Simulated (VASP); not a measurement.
Set up this calculation in VASP 6.6.1, as the native input.

```yaml
Task: single point
Functional: r2SCAN
Potentials_or_basis: VASP PAW PBE potentials, release 64 (Co, Ti_sv)
Cutoff: 660 eV
k_mesh: 9 × 9 × 9
Occupations: gaussian, width 0.0201 eV
Spin: no spin polarisation
Dipole_correction: no
Further_INCAR_settings: ALGO = Normal; EDIFF = 1e-06; NBANDS = 28
```

The system is TiCo3.

```
Co Ti
1.0
     3.68989    0.00000    0.00000
     0.00000    3.68989    0.00000
     0.00000    0.00000    3.68989
Co Ti
3 1
Direct
  0.00000 0.50000 0.50000
  0.50000 0.00000 0.50000
  0.50000 0.50000 0.00000
  0.00000 0.00000 0.00000
```

One way to write it, as run:

POSCAR

```
TiCo3
1.0
    3.6898940000      0.0000000000      0.0000000000
    0.0000000000      3.6898940000      0.0000000000
    0.0000000000      0.0000000000      3.6898940000
Co Ti
3 1
Direct
    0.0000000000      0.5000000000      0.5000000000
    0.5000000000      0.0000000000      0.5000000000
    0.5000000000      0.5000000000      0.0000000000
    0.0000000000      0.0000000000      0.0000000000
```

INCAR.step1

```
SYSTEM = TiCo3
  ALGO = Normal
  EDIFF = 1E-5
  ENCUT = 660
  GGA = PE
  GGA_COMPAT = .FALSE.
  ISMEAR = 0
  LASPH = .TRUE.
  LCHARG = .FALSE.
  LREAL = .FALSE.
  LWAVE = .TRUE.
  NBANDS = 28
  NELM = 120
  PREC = Accurate
  SIGMA = 0.0201
```

INCAR.step2

```
SYSTEM = TiCo3
  ALGO = Normal
  EDIFF = 1E-6
  ENCUT = 660
  GGA_COMPAT = .FALSE.
  ISIF = 2
  ISMEAR = 0
  ISTART = 1
  LASPH = .TRUE.
  LCHARG = .FALSE.
  LMIXTAU = .TRUE.
  LREAL = .FALSE.
  LWAVE = .FALSE.
  METAGGA = R2SCAN
  NBANDS = 28
  NELM = 120
  PREC = Accurate
  SIGMA = 0.0201
```

KPOINTS

```
k-points
0
G
  9 9 9
  0 0 0
```

Potentials or basis: VASP PAW PBE potentials, release 64 (Co, Ti_sv).

Launch:

```sh
$ cat potpaw_PBE.64/Co/POTCAR potpaw_PBE.64/Ti_sv/POTCAR > POTCAR
$ cp INCAR.step1 INCAR
$ mpirun -np 1 vasp_std > vasp.out
$ cp INCAR.step2 INCAR
$ mpirun -np 1 vasp_std > vasp.out
```

It gave:

The pressure is -22.1 GPa and the band gap on the k mesh is zero (an odd number of electrons rules out a gap without spin polarisation).

Caveat: the cell stands under tension; the PAW data sets were made with another functional, which shifts forces and pressure a little; the run has no spin polarisation.

Run time: 5 min on 1 thread of Intel(R) Xeon(R) Processor (Emerald Rapids) (shared host), peak memory 0.22 GiB.
